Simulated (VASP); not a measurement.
# Al16HNO23 (a cell with a defect) in VASP: further runs

The runs below take Al16HNO23 (a cell with a defect) through single point, with PBE, r2SCAN.

Program: VASP 6.6.1. These are calculated values, not measurements. Logs are shortened: lines on timing, memory, paths and dates and some standing lists are left out, and cuts for length are marked.

### Step 1. The cell of the first run

The cell holds a defect, 41 atoms: a = 5.181 Å, b = 10.361 Å, c = 10.361 Å, α = 55.29°, β = 55.29°, γ = 55.29°.

### Step 2. Single point, PBE, collinear spin

The input, INCAR:

```
PREC = Accurate ; ENCUT = 520
EDIFF = 1E-6 ; ISMEAR = 0
SIGMA = 0.01 ; LREAL = Auto
LASPH = True ; NELM = 150
ALGO = Normal ; ISIF = 2
LWAVE = False ; LCHARG = False
ISPIN = 2 ; MAGMOM = 0.01 0.01 0.01 0.01 0.01 0.01 0.01 0.01 0.01 0.01 0.01 0.01 0.01 0.01 0.01 0.01 0.02 0.01 0.02 0.02 0.01 0.01 0.02 0.02 0.02 0.01 0.01 0.01 0.01 0.02 0.01 0.01 0.02 0.01 0.01 0.02 0.01 0.01 0.01 0.01 0
LORBIT = 11 ; NUPDOWN = 1.0
GGA = PE ; NBANDS = 126
NELECT = 193.0
```

The input, KPOINTS:

```
Automatic mesh
0
Gamma
  1 1 1
  0.25 0.25 0.25
```

The input, POSCAR:

```
Al16HNO23
1.0
    2.4039417622      1.3879164235      4.3742070937
   -4.8078835245      2.7758328471      8.7484141875
    0.0000000000     -5.5516656942      8.7484141875
Al O N H
16 23 1 1
Direct
    0.6456417374      0.3272973688      0.3246836263
    0.8589158757      0.4283820154      0.4235245709
    0.1497519869      0.0764981663      0.0745928437
    0.3500840214      0.1792630112      0.1778443874
    0.6610574025      0.3249104229      0.8311899607
    0.8526069759      0.4318688680      0.9293346974
    0.1446847322      0.0750519748      0.5751705458
    0.3518906939      0.1764641135      0.6749911310
    0.6420822822      0.8265273013      0.3253568882
    0.8463858442      0.9319913075      0.4251386642
    0.1453446545      0.5780660585      0.0747236152
    0.3496061537      0.6804198935      0.1763299908
    0.6448234588      0.8279759649      0.8249531794
    0.8517934727      0.9291335148      0.9268377759
    0.1391363987      0.5849626112      0.5674838686
    0.3458253673      0.6737623487      0.6809714205
    0.4415737782      0.0306097794      0.3758139608
    0.9424663670      0.1287762368      0.2780050826
    0.0550555903      0.3784804951      0.2229423708
    0.7515169782      0.2252233108      0.0304670142
    0.2536171353      0.2779947051      0.4716855491
    0.5539176645      0.4758326515      0.1267082127
    0.4438117103      0.0317111636      0.8748984725
    0.9462052710      0.1264086706      0.7803824999
    0.0596975738      0.3780403373      0.7226070720
    0.7501971437      0.2224745298      0.5273505387
    0.2525048966      0.2815400654      0.9739637365
    0.4397603373      0.5314276110      0.3736658448
    0.9416683816      0.6288788789      0.2775029024
    0.0522859147      0.8787642491      0.2229374045
    0.7478576362      0.7258721330      0.0287143987
    0.2410635673      0.7833183896      0.4715692804
    0.5543505157      0.9754229346      0.1256556679
    0.4448008191      0.5311377249      0.8786902585
    0.9358780907      0.6304452760      0.7796311251
    0.0546217760      0.8766331463      0.7234507198
    0.7404079796      0.7242999377      0.5286426398
    0.2479823261      0.7814967905      0.9733846438
    0.5538472254      0.9735629873      0.6259075678
    0.5567557747      0.4662123045      0.6291363903
    0.4496386103      0.3782927543      0.6877722198
```

Potentials or basis: VASP PAW PBE potentials, release 64 (Al, O, N, H).

Run with:

```console
$ cat potpaw_PBE.64/Al/POTCAR potpaw_PBE.64/O/POTCAR potpaw_PBE.64/N/POTCAR potpaw_PBE.64/H/POTCAR > POTCAR
$ mpirun -np 1 vasp_std > vasp.out
```

OUTCAR:

```text
PREC = Accurate
   ENCUT = 520
   EDIFF = 1E-6
   ISMEAR = 0
   LREAL = Auto
   LASPH = True
   NELM = 150
   ISIF = 2
   ISPIN = 2
   LORBIT = 11
   NUPDOWN = 1.0
   GGA = PE
   NELECT = 193.0

 ion  position               nearest neighbor table
   1  0.646  0.327  0.325-  21 1.87  22 1.87  18 1.87  28 1.98  26 1.98  19 2.00   2 2.68   8 2.81
                             4 2.82  12 2.83   2 3.22   6 3.22  10 3.24
   2  0.859  0.428  0.424-  29 1.87  21 1.87  40 1.90  19 1.96  26 2.02  28 2.03   1 2.68  11 2.79
                             7 2.83  15 2.88   1 3.22   9 3.25   5 3.35
   3  0.150  0.076  0.075-  20 1.87  23 1.88  30 1.88  33 1.98  18 1.99  27 2.00   4 2.68  10 2.81
                            14 2.81   6 2.84  12 3.24   4 3.27   8 3.28
   4  0.350  0.179  0.178-  17 1.87  19 1.87  20 1.89  27 1.97  18 1.99  33 1.99   3 2.68   5 2.79
                             1 2.82   9 2.82   7 3.24  11 3.26   3 3.27
   5  0.661  0.325  0.831-  24 1.89  27 1.91  20 1.92  40 1.93  25 1.94  34 1.98  41 1.99   6 2.63
                             8 2.79   4 2.79  16 2.81  14 3.26   6 3.31   2 3.35
   6  0.853  0.432  0.929-  22 1.85  35 1.85  27 1.88  34 1.99  20 2.01  25 2.03   5 2.63  11 2.83
                             3 2.84  15 2.89   1 3.22  13 3.23   5 3.31
   7  0.145  0.075  0.575-  36 1.87  26 1.87  17 1.87  39 1.99  21 2.00  24 2.01   8 2.67  10 2.81
                            14 2.81   2 2.83   4 3.24   8 3.24  16 3.28
   8  0.352  0.176  0.675-  26 1.88  23 1.88  25 1.90  24 1.97  39 1.97  21 1.97   7 2.67   5 2.79
                            13 2.79   1 2.81   7 3.24   3 3.28  15 3.33
   9  0.642  0.827  0.325-  33 1.87  29 1.87  32 1.87  37 1.97  17 1.99  30 2.01  10 2.69   4 2.82
                            12 2.83  16 2.85  10 3.25   2 3.25  14 3.25
  10  0.846  0.932  0.425-  32 1.86  18 1.87  39 1.87  17 1.97  30 1.98  37 2.03   9 2.69  15 2.78
                             7 2.81   3 2.81   1 3.24   9 3.25  13 3.27
  11  0.145  0.578  0.075-  34 1.86  31 1.87  19 1.88  29 1.98  38 1.99  22 2.00  12 2.68   2 2.79
                            14 2.81   6 2.83  16 3.23  12 3.25   4 3.26
  12  0.350  0.680  0.176-  28 1.86  30 1.87  31 1.87  38 1.98  22 1.99  29 1.99  11 2.68  13 2.81
                             1 2.83   9 2.83  15 3.20   3 3.24  11 3.25
  13  0.645  0.828  0.825-  35 1.86  39 1.87  38 1.87  23 1.98  36 1.98  31 1.99  14 2.68   8 2.79
                            16 2.81  12 2.81   6 3.23  14 3.24  10 3.27
  14  0.852  0.929  0.927-  24 1.87  38 1.87  33 1.88  31 1.99  23 1.99  36 1.99  13 2.68  11 2.81
                             3 2.81   7 2.81  13 3.24   9 3.25   5 3.26
  15  0.139  0.585  0.567-  37 1.84  28 1.87  25 1.92  32 1.95  41 2.01  35 2.04  40 2.06  16 2.68
                            10 2.78   2 2.88   6 2.89  12 3.20  16 3.25   8 3.33
  16  0.346  0.674  0.681-  34 1.88  37 1.88  36 1.89  35 1.96  40 2.02  32 2.03  15 2.68  13 2.81
                             5 2.81   9 2.85  11 3.23  15 3.25   7 3.28
  17  0.442  0.031  0.376-   4 1.87   7 1.87  10 1.97   9 1.99
  18  0.942  0.129  0.278-  10 1.87   1 1.87   3 1.99   4 1.99
  19  0.055  0.378  0.223-   4 1.87  11 1.88   2 1.96   1 2.00
  20  0.752  0.225  0.030-   3 1.87   4 1.89   5 1.92   6 2.01
  21  0.254  0.278  0.472-   1 1.87   2 1.87   8 1.97   7 2.00
  22  0.554  0.476  0.127-   6 1.85   1 1.87  12 1.99  11 2.00
[... 15 lines left out ...]
  38  0.248  0.781  0.973-  14 1.87  13 1.87  12 1.98  11 1.99
  39  0.554  0.974  0.626-  10 1.87  13 1.87   8 1.97   7 1.99
  40  0.557  0.466  0.629-  41 1.03   2 1.90   5 1.93  16 2.02  15 2.06
  41  0.450  0.378  0.688-  40 1.03   5 1.99  15 2.01

  LATTYP: Found a base centered monoclinic cell.
 ALAT       =    14.1357249094
 B/A-ratio  =     0.6802457681
 C/A-ratio  =     0.3664920514
 COS(beta)  =    -0.1016821369

  Lattice vectors:

 A1 = (   7.2118252867,  -1.3879164236,  -4.3742070938)
 A2 = (   2.4039417622,   6.9395821177,  -4.3742070938)
 A3 = (   2.4039417622,   1.3879164235,   4.3742070937)

Analysis of symmetry for initial positions (statically):
=====================================================================
 Subroutine PRICEL returns:
 Original cell was already a primitive cell.

 Routine SETGRP: Setting up the symmetry group for a
 base centered monoclinic supercell.

 Subroutine GETGRP returns: Found  1 space group operations
 (whereof  1 operations were pure point group operations)
 out of a pool of  4 trial point group operations.

The static configuration has the point symmetry C_1 .

Analysis of symmetry for dynamics (positions and initial velocities):
=====================================================================
 Subroutine PRICEL returns:
 Original cell was already a primitive cell.

 Routine SETGRP: Setting up the symmetry group for a
 base centered monoclinic supercell.

 Subroutine GETGRP returns: Found  1 space group operations
 (whereof  1 operations were pure point group operations)
[... 166 lines left out ...]
   LSORBIT =      F    spin-orbit coupling
   LASPH  =      T    aspherical Exc in radial PAW
   ENCUT  =  520.0 eV  38.22 Ry    6.18 a.u.   9.63 19.27 19.27*2*pi/ulx,y,z
   NELM   =    150;   NELMIN=  2; NELMDL= -5     # of ELM steps
   EDIFF  = 0.1E-05   stopping-criterion for ELM
   LREAL  =      T    real-space projection
   EDIFFG = 0.1E-04   stopping-criterion for IOM
   NSW    =      0    number of steps for IOM
   IBRION =     -1    ionic relax: 0-MD 1-quasi-New 2-CG
   NFREE  =      0    steps in history (QN), initial steepest desc. (CG)
   ISIF   =      2    stress and relaxation
   ISYM   =      2    0-nonsym 1-usesym 2-fastsym
   POTIM  = 0.5000    time-step for ionic-motion
   TEBEG  =    0.0;   TEEND  =   0.0 temperature during run
   PSTRESS=    0.0 pullay stress
   NELECT =     193.0000    total number of electrons
   NUPDOWN=       1.0000    fix difference up-down
   EMIN   =  10.00;   EMAX   =-10.00  energy-range for DOS
   EFERMI =   0.00;   METHOD = LEGACY
   ISMEAR =     0;   SIGMA  =   0.01  broadening in eV -4-tet -1-fermi 0-gaus
   EFERMI_NEDOS =   21; number of points for ismear=-14 and -15
   IALGO  =     38    algorithm
   IMIX   =      4    mixing-type and parameters
     AMIX     =   0.40;   BMIX     =  1.00
     AMIX_MAG =   1.60;   BMIX_MAG =  1.00
  volume/ion in A,a.u.               =       8.54        57.65
  Fermi-wavevector in a.u.,A,eV,Ry     =   1.342130  2.536258 24.508358  1.801314
  Thomas-Fermi vector in A             =   2.470309
   LORBIT       =     11    0 simple, 1 ext, 2 COOP (PROOUT), +10 PAW based schemes
   GGA     = PE    functional components
   LHFCALC =     F    Hartree Fock is set to
   AEXX    =    0.0000 exact exchange contribution
   IVDW    =     0    specifies the selected vdW correction
   LEPSILON=     F    determine dielectric tensor
   LRPA    =     F    only Hartree local field effects (RPA)
 spin polarized calculation
 Gauss-broadening in eV      SIGMA  =   0.01
  energy-cutoff  :      520.00
  volume of cell :      350.27
 maximum number of plane-waves:      9444
 NGX is ok and might be reduce to    40
   NGX = 19   NGY = 39   NGZ = 39

 number of electron     192.9999998 magnetization       1.0000009

 Free energy of the ion-electron system (eV)
  ---------------------------------------------------
  ext. energy  EPLUGINS =         0.00000000
  ---------------------------------------------------
  free energy    TOTEN  =      -289.54846415 eV

  energy without entropy =     -289.54846415  energy(sigma->0) =     -289.54846415

 E-fermi :   6.2904     XC(G=0): -11.6293

 val. band max:       12.5108564714   @ k =   0.2500   0.2500   0.2500
 cond. band min:      12.6100854329   @ k =   0.2500   0.2500   0.2500
 fundamental gap:      0.0992289615
 Fermi energy:        12.5709153442

 spin component 1

 k-point     1 :       0.2500    0.2500    0.2500
  band No.  band energies     occupation
      1     -12.9905      1.00000
      2     -12.0263      1.00000
      3     -11.9843      1.00000
      4     -11.9693      1.00000
      5     -11.9369      1.00000
      6     -11.8566      1.00000
[... 100 lines left out ...]
    107      15.5562      0.00000
    108      15.7307      0.00000
 Fermi energy:         6.2903564829

 spin component 2

 k-point     1 :       0.2500    0.2500    0.2500
  band No.  band energies     occupation
      1     -12.9576      1.00000
      2     -11.9956      1.00000
      3     -11.9546      1.00000
      4     -11.9386      1.00000
      5     -11.9073      1.00000
      6     -11.8257      1.00000
[... 100 lines left out ...]
    107      15.6556      0.00000
    108      15.8125      0.00000
 [bands above 108 left out]

------------------------ aborting loop because EDIFF is reached ----------------------------------------

  FORCE on cell =-STRESS in cart. coord.  units (eV):
  Direction    XX          YY          ZZ          XY          YZ          ZX
  --------------------------------------------------------------------------------------
  -------------------------------------------------------------------------------------
  Total       28.7648984     27.9209195     26.9666252     -0.1980957     -2.0316588      1.4268837
  in kB      131.5756692    127.7151623    123.3500533     -0.9061242     -9.2931621      6.5268153
  external PRESSURE =     127.5469616 kB  Pullay stress =       0.0000000 kB

 VOLUME and BASIS-vectors are now :
 -----------------------------------------------------------------------------
  energy-cutoff  :      520.00
  volume of cell :      350.27
      direct lattice vectors                 reciprocal lattice vectors
     2.403941762  1.387916424  4.374207094     0.207991728  0.120084080  0.076204287
    -4.807883525  2.775832847  8.748414187    -0.103995864  0.060042040  0.038102144
     0.000000000 -5.551665694  8.748414187    -0.000000000 -0.120084080  0.038102144

 POSITION                                       TOTAL-FORCE (eV/Angst)
 -----------------------------------------------------------------------------------
     -0.02152      0.00208      8.52797        -0.003641      0.003405     -0.004950
      0.00517      0.02995     11.20991        -0.007536     -0.018799      0.018591
     -0.00780      0.00607      1.97685        -0.005710      0.002966     -0.004326
     -0.02029     -0.00384      4.65546         0.005456      0.002897      0.008758
      0.02701     -2.79510     13.00565        -0.011613      0.013717     -0.015309
     -0.02676     -2.77721     15.63785        -0.005241     -0.007470      0.004105
[... 33 lines left out ...]
     -0.90309     -1.42590     12.01793        -0.018329      0.022645     -0.001580
     -0.73788     -2.14414     11.29319         0.028730     -0.005979     -0.003259
 -----------------------------------------------------------------------------------
    total drift:                               -0.003222      0.006320      0.021153

  FREE ENERGIE OF THE ION-ELECTRON SYSTEM (eV)
  ---------------------------------------------------
  free  energy   TOTEN  =      -289.5484641545 eV

  energy  without entropy=     -289.5484641545  energy(sigma->0) =     -289.54846415

 total charge

# of ion       s       p       d       tot
------------------------------------------
    1        0.320   0.393   0.000   0.714
    2        0.328   0.403   0.000   0.732
    3        0.321   0.389   0.000   0.710
    4        0.322   0.389   0.000   0.711
    5        0.324   0.409   0.000   0.733
    6        0.324   0.390   0.000   0.714
[... 33 lines left out ...]
   40        1.242   2.731   0.000   3.973
   41        0.628   0.103   0.000   0.731
--------------------------------------------------
tot         42.837  92.500   0.000 135.337

 magnetization (x)

# of ion       s       p       d       tot
------------------------------------------
    1        0.013   0.001   0.000   0.014
    2        0.009   0.001   0.000   0.011
    3        0.014   0.001   0.000   0.016
    4        0.016   0.002   0.000   0.017
    5        0.008   0.001   0.000   0.009
    6        0.016   0.002   0.000   0.018
[... 33 lines left out ...]
   40        0.012   0.005   0.000   0.016
   41        0.001   0.002   0.000   0.002
--------------------------------------------------
tot          0.477   0.082   0.000   0.559
```

Run time: 2.7 min. Hardware: 1 thread of Intel Xeon 6975P-C (Granite Rapids), shared host; peak memory 0.75 GiB.

What came out:

| Property | Result |
| --- | --- |
| Free energy | -289.5485 eV |
| Largest force | 0.030 eV/Å |
| Net moment | 1.00 μB per cell |
| Valence electrons inside the program's atomic spheres | Al 0.71, 0.73, 0.72 (each value once); O 5.19, 5.18, 5.17 (each value once); N 3.97; H 0.73 |

Forces in eV/Å, atoms in the order of the input:
```
Al  -0.004  0.003 -0.005
Al  -0.008 -0.019  0.019
Al  -0.006  0.003 -0.004
Al   0.005  0.003  0.009
Al  -0.012  0.014 -0.015
Al  -0.005 -0.007  0.004
Al  -0.004  0.000 -0.008
Al   0.009 -0.003  0.003
Al  -0.001 -0.004 -0.005
Al  -0.006  0.002  0.003
Al   0.001  0.000 -0.003
Al   0.005  0.004  0.003
Al   0.000 -0.003 -0.007
Al   0.002  0.001  0.004
Al   0.009 -0.003  0.012
Al   0.018  0.007 -0.008
O   -0.004 -0.002  0.004
O   -0.005  0.000  0.007
O    0.003  0.005  0.002
O    0.002 -0.006  0.004
O    0.002  0.002 -0.001
O    0.000 -0.001  0.001
O    0.000 -0.003 -0.001
O   -0.002  0.002  0.002
O   -0.018 -0.003 -0.005
O    0.004  0.000 -0.002
O   -0.006  0.003 -0.005
O   -0.001  0.000 -0.001
O   -0.003  0.000  0.001
O    0.004  0.000  0.000
O    0.001  0.001  0.000
O    0.004  0.003  0.001
O    0.003 -0.004  0.001
O   -0.007 -0.006 -0.001
O    0.005 -0.002 -0.001
O    0.002  0.000 -0.001
O   -0.001 -0.008 -0.004
O   -0.001  0.004 -0.001
O    0.002  0.002  0.001
N   -0.018  0.023 -0.002
H    0.029 -0.006 -0.003
```

Caveat: the k points lie up to 1.22 Å⁻¹ apart, too coarse for converged energies, forces and pressures; the cell carries a net charge on a neutralising background, which shifts energy and pressure; the cell is charged against a uniform background, so pressure and absolute levels hang on convention; the total moment is fixed, so each spin has its own Fermi level and the state may be an excited one.

(Part 1 of 2 ends here.)
